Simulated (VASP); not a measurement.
# LiSi54 (a cell with a defect): single point with PBE

The system is LiSi54 (a cell with a defect).

```xyz
55
Lattice="-8.2051 0.0000 8.2051 -8.2051 -8.2051 0.0000 0.0000 -8.2051 8.2051" Properties=species:S:1:pos:R:3 pbc="T T T"
Si   -9.5775   -9.5804    4.1056
Si   -6.8282   -6.8312    4.1055
Si   -4.1007   -4.1031    4.1026
Si   -9.5776  -12.3053    6.8305
Si   -6.8376   -9.5712    6.8397
Si   -4.1032   -6.8310    6.8304
Si   -9.6140  -14.9998    9.6163
Si   -6.8282  -12.3055    9.5798
Si   -4.1031   -9.5805    9.5799
Si  -12.3027   -9.5803    6.8307
Si   -9.5682   -6.8407    6.8402
Si   -6.8283   -4.1060    6.8307
Si  -12.3048  -12.3084    9.5552
Si   -9.5683   -9.5709    9.5704
Si   -6.8377   -6.8403    9.5706
Si  -12.3048  -15.0612   12.3078
Si   -9.5517  -12.3085   12.3078
Si   -6.8282   -9.5803   12.3050
Si  -14.9965   -9.6174    9.6168
Si  -12.3027   -6.8312    9.5797
Si   -9.5775   -4.1062    9.5799
Si  -15.0568  -12.3085   12.3077
Si  -12.3048   -9.5561   12.3077
Si   -9.5776   -6.8310   12.3047
Si  -14.9966  -14.9993   14.9988
Si  -12.3048  -12.3086   15.0604
Si   -9.6142   -9.6170   14.9991
Si   -2.7351   -2.7382    2.7376
Si   -8.2027   -8.2061    2.7542
Si   -5.4654   -5.4685    2.7374
Si   -2.7352   -5.4681    5.4675
Si   -8.2024  -10.9364    5.4745
Si   -5.4724   -8.2062    5.4746
Si   -2.7518   -8.2058    8.2051
Si   -8.2028  -13.6567    8.2049
Si   -5.4724  -10.9363    8.2048
Si   -5.4655   -2.7379    5.4680
Si  -10.9329   -8.2062    5.4754
Si   -8.2025   -5.4759    5.4754
Si   -5.4726   -5.4753    8.2055
Si  -10.9331  -10.9357    8.2050
Si   -8.2027   -8.2058    8.2052
Si   -5.4726   -8.2055   10.9356
Si  -10.9684  -13.6447   10.9716
Si   -8.2026  -10.9357   10.9352
Si   -8.2028   -2.7548    8.2055
Si  -13.6542   -8.2058    8.2053
Si  -10.9330   -5.4759    8.2056
Si   -8.2026   -5.4752   10.9357
Si  -13.6411  -10.9721   10.9713
Si  -10.9332   -8.2056   10.9352
Si   -8.2029   -8.2055   13.6561
Si  -13.6409  -13.6449   13.6441
Si  -10.9684  -10.9724   13.6439
Li    0.0032   -0.0009   -0.0001
```

This cell differs from its parent crystal: with an interstitial atom, then relaxed in part.

| Property | Result |
| --- | --- |
| Program | VASP 6.6.1 |
| Task | single point |
| Functional | PBE |
| Potentials or basis | VASP PAW PBE potentials, release 64 (Si, Li_sv) |
| Cutoff | 520 eV |
| k mesh | 2 × 2 × 2 |
| Occupations | gaussian, width 0.02 eV |
| Spin | no spin polarisation |
| Dipole correction | no |
| Charge | 1 |
| Further INCAR settings | LREAL = Auto; ALGO = Normal; EDIFF = 1e-06; NBANDS = 142; NELECT = 218.0 |

```
Largest force : 0.010 eV/Å
```

Forces on the atoms (eV/Å):
```
Si   0.001 -0.006  0.002
Si   0.004 -0.001  0.002
Si   0.009 -0.003  0.000
Si   0.000  0.001 -0.006
Si   0.001  0.004  0.006
Si  -0.002  0.001 -0.003
Si  -0.002  0.003  0.003
Si   0.003  0.002 -0.001
Si  -0.002 -0.002  0.001
Si   0.001 -0.003 -0.002
Si   0.004 -0.003  0.002
Si   0.003 -0.002  0.001
Si  -0.001  0.000 -0.003
Si   0.005  0.002 -0.003
Si   0.000 -0.005 -0.004
Si  -0.001  0.000 -0.001
Si  -0.004  0.000  0.000
Si   0.002  0.000 -0.002
Si   0.003 -0.002  0.001
Si   0.001  0.002  0.003
Si   0.000 -0.001  0.006
Si  -0.006  0.000  0.000
Si  -0.001  0.004  0.001
Si  -0.001  0.005 -0.001
Si   0.002  0.001 -0.002
Si  -0.001  0.001  0.002
Si  -0.001 -0.003 -0.003
Si  -0.001  0.005 -0.004
Si  -0.002  0.003  0.002
Si  -0.003  0.000 -0.001
Si   0.000 -0.004  0.005
Si  -0.003  0.002  0.003
Si   0.000  0.004  0.004
Si  -0.004  0.001  0.000
Si  -0.002  0.002  0.002
Si  -0.001  0.002  0.004
Si  -0.002  0.001  0.000
Si   0.000  0.002 -0.002
Si  -0.001  0.000 -0.001
Si   0.000 -0.003 -0.003
Si   0.002 -0.001  0.001
Si  -0.001  0.000  0.000
Si   0.000 -0.003 -0.003
Si   0.000  0.000  0.001
Si   0.000  0.000 -0.001
Si  -0.002 -0.002 -0.003
Si   0.003  0.001 -0.001
Si   0.000  0.001 -0.002
Si  -0.002 -0.003 -0.002
Si   0.000  0.000  0.000
Si   0.002 -0.001  0.001
Si  -0.001 -0.002 -0.002
Si   0.000  0.000  0.000
Si   0.000  0.000  0.000
Li  -0.001  0.001  0.000
```

Levels at points of the mesh, in eV from the Fermi level:
| k point | band 106 | band 107 | band 108 | band 109 | band 110 | band 111 | band 112 | band 113 |
| --- | --- | --- | --- | --- | --- | --- | --- | --- |
| (0.00, 0.00, 0.00) | -1.20 | -0.24 | -0.24 | -0.24 | 0.51 | 0.51 | 0.51 | 0.51 |
| (0.50, 0.00, 0.00) | -0.70 | -0.70 | -0.67 | -0.67 | 0.81 | 0.81 | 0.82 | 0.86 |
| (0.00, 0.50, 0.00) | -0.70 | -0.70 | -0.67 | -0.67 | 0.81 | 0.81 | 0.82 | 0.86 |
| (0.00, 0.00, 0.50) | -0.70 | -0.70 | -0.67 | -0.67 | 0.81 | 0.81 | 0.82 | 0.86 |
| (0.50, 0.50, 0.50) | -0.70 | -0.70 | -0.67 | -0.67 | 0.81 | 0.81 | 0.82 | 0.86 |
| (0.50, 0.50, 0.00) | -0.80 | -0.80 | -0.80 | -0.79 | 0.48 | 0.52 | 1.38 | 1.48 |
| (0.00, 0.50, 0.50) | -0.80 | -0.80 | -0.80 | -0.79 | 0.48 | 0.52 | 1.38 | 1.48 |
| (0.50, 0.00, 0.50) | -0.80 | -0.80 | -0.80 | -0.79 | 0.48 | 0.52 | 1.38 | 1.48 |

Run time: 3 min on 1 × NVIDIA H100 80GB with 1 thread of AMD EPYC 7R13 Processor (Zen 3), on a shared host, peak memory 2.3 GiB.

Caveat: the cell carries a net charge on a neutralising background, which shifts energy and pressure; the cell differs from its parent crystal (with an interstitial atom, then relaxed in part); the cell is charged against a uniform background, so pressure and absolute levels hang on convention.
